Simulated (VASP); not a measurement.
# NaBi2BrO4 (P4/mmm) in VASP: single point with PBE

Aim: the single point of NaBi2BrO4 with PBE.

Program: VASP 6.6.1. These are calculated values, not measurements. Logs are shortened: lines on timing, memory, paths and dates and some standing lists are left out, and cuts for length are marked.

## Step 1: The cell of the first run

It takes space group P4/mmm (No. 123, tetragonal). The conventional cell has a = 3.787 Å, b = 3.787 Å, c = 8.915 Å, α = 90.00°, β = 90.00°, γ = 90.00°. Within 2.9 Å of O (site symmetry 2mm) lie 2 Bi at 2.18 Å and 2 Na at 2.33 Å and 5 O at 2.68 to 2.73 Å. Br (site symmetry 4/mmm) has 8 Bi at 3.35 Å and 8 O at 3.63 Å and 4 Br at 3.79 Å and 2 Na at 4.46 Å within 4.5 Å. Na (site symmetry 4/mmm) has 8 O at 2.33 Å within 3.1 Å. Bi (site symmetry 4mm) has 4 O at 2.18 Å within 2.9 Å.

## Step 2: Single point, PBE

The input, INCAR:

```
PREC     = Accurate       # precision mode
ENCUT    = 600            # plane-wave cutoff, eV
EDIFF    = 1E-6           # SCF threshold, eV
ISMEAR   = 0              # smearing method
SIGMA    = 0.0661         # smearing width, eV
LREAL    = False          # projectors in reciprocal space
LASPH    = True           # aspherical terms in the spheres
NELM     = 120            # most SCF steps
ALGO     = Normal         # electronic algorithm
ISIF     = 2              # what is computed and relaxed
LWAVE    = False          # write WAVECAR
LCHARG   = False          # write CHGCAR
GGA      = PE             # functional
NBANDS   = 44             # bands
GGA_COMPAT= False
```

The input, KPOINTS:

```
Automatic mesh
0
Gamma
  5 5 2
```

The input, POSCAR:

```
NaBi2BrO4
1.0
    3.7867130000      0.0000000000      0.0000000000
    0.0000000000      3.7867130000      0.0000000000
    0.0000000000      0.0000000000      8.9151740000
O Br Na Bi
4 1 1 2
Direct
    0.5000000000      0.0000000000      0.8470000000
    0.0000000000      0.5000000000      0.8470000000
    0.5000000000      0.0000000000      0.1530000000
    0.0000000000      0.5000000000      0.1530000000
    0.0000000000      0.0000000000      0.5000000000
    0.0000000000      0.0000000000      0.0000000000
    0.5000000000      0.5000000000      0.7265000000
    0.5000000000      0.5000000000      0.2735000000
```

Potentials or basis: VASP PAW PBE potentials, release 64 (O, Br, Na_pv, Bi_d).

Started as:

```sh
> cat potpaw_PBE.64/O/POTCAR potpaw_PBE.64/Br/POTCAR potpaw_PBE.64/Na_pv/POTCAR potpaw_PBE.64/Bi_d/POTCAR > POTCAR
> mpirun -np 1 vasp_std > vasp.out
```

OUTCAR:

```text
PREC = Accurate
   ENCUT = 600
   EDIFF = 1E-6
   ISMEAR = 0
   LREAL = False
   LASPH = True
   NELM = 120
   ISIF = 2
   GGA = PE

 ion  position               nearest neighbor table
   1  0.500  0.000  0.847-   7 2.18   7 2.18   6 2.33   6 2.33
   2  0.000  0.500  0.847-   7 2.18   7 2.18   6 2.33   6 2.33
   3  0.500  0.000  0.153-   8 2.18   8 2.18   6 2.33   6 2.33
   4  0.000  0.500  0.153-   8 2.18   8 2.18   6 2.33   6 2.33
   5  0.000  0.000  0.500-   7 3.35   8 3.35   7 3.35   8 3.35   7 3.35   8 3.35   7 3.35   8 3.35

   6  0.000  0.000  0.000-   1 2.33   2 2.33   3 2.33   4 2.33   2 2.33   4 2.33   1 2.33   3 2.33

   7  0.500  0.500  0.727-   1 2.18   2 2.18   1 2.18   2 2.18   5 3.35   5 3.35   5 3.35   5 3.35

   8  0.500  0.500  0.273-   3 2.18   4 2.18   3 2.18   4 2.18   5 3.35   5 3.35   5 3.35   5 3.35

  LATTYP: Found a simple tetragonal cell.
 ALAT       =     3.7867130000
 C/A-ratio  =     2.3543305236

  Lattice vectors:

 A1 = (   3.7867130000,   0.0000000000,   0.0000000000)
 A2 = (   0.0000000000,   3.7867130000,   0.0000000000)
 A3 = (   0.0000000000,   0.0000000000,   8.9151740000)

Analysis of symmetry for initial positions (statically):
=====================================================================
 Subroutine PRICEL returns:
 Original cell was already a primitive cell.

 Routine SETGRP: Setting up the symmetry group for a
 simple tetragonal supercell.

 Subroutine GETGRP returns: Found 16 space group operations
 (whereof 16 operations were pure point group operations)
 out of a pool of 16 trial point group operations.

The static configuration has the point symmetry D_4h.

Analysis of symmetry for dynamics (positions and initial velocities):
=====================================================================
 Subroutine PRICEL returns:
 Original cell was already a primitive cell.

 Routine SETGRP: Setting up the symmetry group for a
 simple tetragonal supercell.

 Subroutine GETGRP returns: Found 16 space group operations
 (whereof 16 operations were pure point group operations)
 out of a pool of 16 trial point group operations.

The dynamic configuration has the point symmetry D_4h.

 Subroutine INISYM returns: Found 16 space group operations
 (whereof 16 operations are pure point group operations),
 and found     1 'primitive' translations

----------------------------------------------------------------------------------------

                                     Primitive cell

  volume of cell :     127.8364

  direct lattice vectors                    reciprocal lattice vectors
     3.786713000  0.000000000  0.000000000     0.264081276  0.000000000  0.000000000
     0.000000000  3.786713000  0.000000000     0.000000000  0.264081276  0.000000000
     0.000000000  0.000000000  8.915174000     0.000000000  0.000000000  0.112168310

  length of vectors
     3.786713000  3.786713000  8.915174000     0.264081276  0.264081276  0.112168310

  position of ions in fractional coordinates (direct lattice)
     0.500000000  0.000000000  0.847000000
     0.000000000  0.500000000  0.847000000
     0.500000000  0.000000000  0.153000000
     0.000000000  0.500000000  0.153000000
     0.000000000  0.000000000  0.500000000
     0.000000000  0.000000000  0.000000000
     0.500000000  0.500000000  0.726500000
     0.500000000  0.500000000  0.273500000

  ion indices of the primitive-cell ions
   primitive index   ion index
                 1           1
                 2           2
                 3           3
                 4           4
                 5           5
                 6           6
                 7           7
                 8           8

----------------------------------------------------------------------------------------

 KPOINTS: Automatic mesh

Automatic generation of k-mesh.
 Grid dimensions read from file:
 generate k-points for:    5    5    2

 Generating k-lattice:

  Cartesian coordinates                     Fractional coordinates (reciprocal lattice)
     0.052816255  0.000000000  0.000000000     0.200000000  0.000000000  0.000000000
     0.000000000  0.052816255  0.000000000     0.000000000  0.200000000  0.000000000
     0.000000000  0.000000000  0.056084155     0.000000000  0.000000000  0.500000000

  Length of vectors
     0.052816255  0.052816255  0.056084155

  Shift w.r.t. Gamma in fractional coordinates (k-lattice)
     0.000000000  0.000000000  0.000000000

 Subroutine IBZKPT returns following result:
 ===========================================

 Found     12 irreducible k-points:

 Following reciprocal coordinates:
            Coordinates               Weight
  0.000000  0.000000  0.000000      1.000000
  0.200000  0.000000  0.000000      4.000000
  0.400000  0.000000  0.000000      4.000000
  0.200000  0.200000  0.000000      4.000000
  0.400000  0.200000  0.000000      8.000000
  0.400000  0.400000  0.000000      4.000000
  0.000000  0.000000  0.500000      1.000000
  0.200000  0.000000  0.500000      4.000000
  0.400000  0.000000  0.500000      4.000000
  0.200000  0.200000  0.500000      4.000000
  0.400000  0.200000  0.500000      8.000000
  0.400000  0.400000  0.500000      4.000000
   k-points           NKPTS =     12   k-points in BZ     NKDIM =     12   number of bands    NBANDS=     44
   number of dos      NEDOS =    301   number of ions     NIONS =      8
   total plane-waves  NPLWV =  64800
   dimension x,y,z NGX =    30 NGY =   30 NGZ =   72
   dimension x,y,z NGXF=    60 NGYF=   60 NGZF=  144
   ions per type =               4   1   1   2
   NGX,Y,Z   is equivalent  to a cutoff of  13.17, 13.17, 13.43 a.u.
   NGXF,Y,Z  is equivalent  to a cutoff of  26.34, 26.34, 26.85 a.u.
 SYSTEM =  unknown system
   PREC   = accura    normal or accurate (medium, high low for compatibility)
   ISTART =      0    job   : 0-new  1-cont  2-samecut
   ICHARG =      2    charge: 1-file 2-atom 10-const
   ISPIN  =      1    spin polarized calculation?
   LNONCOLLINEAR =      F non collinear calculations
   LSORBIT =      F    spin-orbit coupling
   LASPH  =      T    aspherical Exc in radial PAW
   ENCUT  =  600.0 eV  44.10 Ry    6.64 a.u.   7.56  7.56 17.81*2*pi/ulx,y,z
   NELM   =    120;   NELMIN=  2; NELMDL= -5     # of ELM steps
   EDIFF  = 0.1E-05   stopping-criterion for ELM
   LREAL  =      F    real-space projection
[... 7 lines left out ...]
   TEBEG  =    0.0;   TEEND  =   0.0 temperature during run
   PSTRESS=    0.0 pullay stress
   NELECT =      68.0000    total number of electrons
   NUPDOWN=      -1.0000    fix difference up-down
   EMIN   =  10.00;   EMAX   =-10.00  energy-range for DOS
   EFERMI =   0.00;   METHOD = LEGACY
   ISMEAR =     0;   SIGMA  =   0.07  broadening in eV -4-tet -1-fermi 0-gaus
   EFERMI_NEDOS =   21; number of points for ismear=-14 and -15
   IALGO  =     38    algorithm
   IMIX   =      4    mixing-type and parameters
     AMIX     =   0.40;   BMIX     =  1.00
     AMIX_MAG =   1.60;   BMIX_MAG =  1.00
  volume/ion in A,a.u.               =      15.98       107.84
  Fermi-wavevector in a.u.,A,eV,Ry     =   1.326456  2.506639 23.939263  1.759486
  Thomas-Fermi vector in A             =   2.455842
   LORBIT       =      0    0 simple, 1 ext, 2 COOP (PROOUT), +10 PAW based schemes
   GGA     = PE    functional components
   LHFCALC =     F    Hartree Fock is set to
   AEXX    =    0.0000 exact exchange contribution
   IVDW    =     0    specifies the selected vdW correction
   LEPSILON=     F    determine dielectric tensor
   LRPA    =     F    only Hartree local field effects (RPA)
 non-spin polarized calculation
 Gauss-broadening in eV      SIGMA  =   0.07
  energy-cutoff  :      600.00
  volume of cell :      127.84
 maximum number of plane-waves:      4291
 NGX is ok and might be reduce to    30

 number of electron      68.0000011 magnetization

 Free energy of the ion-electron system (eV)
  ---------------------------------------------------
  ext. energy  EPLUGINS =         0.00000000
  ---------------------------------------------------
  free energy    TOTEN  =       -37.43457327 eV

  energy without entropy =      -37.42393792  energy(sigma->0) =      -37.42925559

 E-fermi :   3.9461     XC(G=0): -10.2619

 val. band max:        3.9426073563   @ k =   0.2000   0.2000   0.0000
 cond. band min:       3.9479144240   @ k =   0.2000   0.2000   0.5000
 fundamental gap:      0.0053070678
 Fermi energy:         3.9461375666

 k-point     1 :       0.0000    0.0000    0.0000
  band No.  band energies     occupation
      1     -18.0340      2.00000
      2     -18.0302      2.00000
      3     -17.8106      2.00000
      4     -17.7954      2.00000
      5     -17.7867      2.00000
      6     -17.7867      2.00000
[... 36 lines left out ...]
     43      11.3820      0.00000
     44      13.6548      0.00000

 k-point     2 :       0.2000    0.0000    0.0000
  band No.  band energies     occupation
      1     -18.0040      2.00000
      2     -17.9989      2.00000
      3     -17.8415      2.00000
      4     -17.8340      2.00000
      5     -17.7853      2.00000
      6     -17.7803      2.00000
[... 36 lines left out ...]
     43      12.5593      0.00000
     44      14.5468      0.00000

 k-point     3 :       0.4000    0.0000    0.0000
  band No.  band energies     occupation
      1     -17.9578      2.00000
      2     -17.9501      2.00000
      3     -17.9033      2.00000
      4     -17.8964      2.00000
      5     -17.7831      2.00000
      6     -17.7784      2.00000
[... 36 lines left out ...]
     43      14.0264      0.00000
     44      14.9634      0.00000

 k-point     4 :       0.2000    0.2000    0.0000
  band No.  band energies     occupation
      1     -17.9782      2.00000
      2     -17.9713      2.00000
      3     -17.8590      2.00000
      4     -17.8519      2.00000
      5     -17.7838      2.00000
      6     -17.7790      2.00000
[... 318 lines left out ...]
     43      13.2362      0.00000
     44      14.4413      0.00000

 k-point    11 :       0.4000    0.2000    0.5000
  band No.  band energies     occupation
      1     -17.9446      2.00000
      2     -17.9430      2.00000
      3     -17.8989      2.00000
      4     -17.8988      2.00000
      5     -17.7763      2.00000
      6     -17.7705      2.00000
[... 36 lines left out ...]
     43      14.5405      0.00000
     44      15.0253      0.00000

 k-point    12 :       0.4000    0.4000    0.5000
  band No.  band energies     occupation
      1     -17.9387      2.00000
      2     -17.9336      2.00000
      3     -17.9273      2.00000
      4     -17.9244      2.00000
      5     -17.7480      2.00000
      6     -17.7334      2.00000
[... 36 lines left out ...]
     43      14.2748      0.00000
     44      15.0766      0.00000

------------------------ aborting loop because EDIFF is reached ----------------------------------------

  FORCE on cell =-STRESS in cart. coord.  units (eV):
  Direction    XX          YY          ZZ          XY          YZ          ZX
  --------------------------------------------------------------------------------------
  -------------------------------------------------------------------------------------
  Total        5.4689132      5.4689132      4.6922067      0.0000000      0.0000000     -0.0000000
  in kB       68.5420368     68.5420368     58.8075535      0.0000000      0.0000000     -0.0000000
  external PRESSURE =      65.2972090 kB  Pullay stress =       0.0000000 kB

 VOLUME and BASIS-vectors are now :
 -----------------------------------------------------------------------------
  energy-cutoff  :      600.00
  volume of cell :      127.84
      direct lattice vectors                 reciprocal lattice vectors
     3.786713000  0.000000000  0.000000000     0.264081276  0.000000000  0.000000000
     0.000000000  3.786713000  0.000000000     0.000000000  0.264081276  0.000000000
     0.000000000  0.000000000  8.915174000     0.000000000  0.000000000  0.112168310

 POSITION                                       TOTAL-FORCE (eV/Angst)
 -----------------------------------------------------------------------------------
      1.89336      0.00000      7.55115        -0.000000     -0.000000     -0.556980
      0.00000      1.89336      7.55115        -0.000000     -0.000000     -0.556980
      1.89336      0.00000      1.36402        -0.000000     -0.000000      0.556980
      0.00000      1.89336      1.36402        -0.000000     -0.000000      0.556980
      0.00000      0.00000      4.45759        -0.000000     -0.000000      0.000000
      0.00000      0.00000      0.00000        -0.000000     -0.000000      0.000000
      1.89336      1.89336      6.47687        -0.000000      0.000000      0.740295
      1.89336      1.89336      2.43830         0.000000      0.000000     -0.740295
 -----------------------------------------------------------------------------------
    total drift:                                0.000000      0.000000      0.000000

  FREE ENERGIE OF THE ION-ELECTRON SYSTEM (eV)
  ---------------------------------------------------
  free  energy   TOTEN  =       -37.4345732686 eV

  energy  without entropy=      -37.4239379182  energy(sigma->0) =      -37.42925559
```

It took 1.8 min on 1 thread of Intel Xeon (Emerald Rapids), shared host; peak memory 0.3 GiB.

Results:

- Free energy: -37.4346 eV
- Pressure: 6.5 GPa
- Largest force: 0.740 eV/Å
- Band gap on the k mesh: zero (bands 34 and 35 overlap by 0.54 eV)

Forces on the atoms (eV/Å):
```
O    0.000  0.000 -0.557
O    0.000  0.000 -0.557
O    0.000  0.000  0.557
O    0.000  0.000  0.557
Br   0.000  0.000  0.000
Na   0.000  0.000  0.000
Bi   0.000  0.000  0.740
Bi   0.000  0.000 -0.740
```

Stress tensor (GPa, compression positive):
```
6.85 0.00 0.00
0.00 6.85 0.00
0.00 0.00 5.88
```

Caveat: the cell stands under pressure; spin-orbit coupling is left out, which moves the levels of the heavy elements.
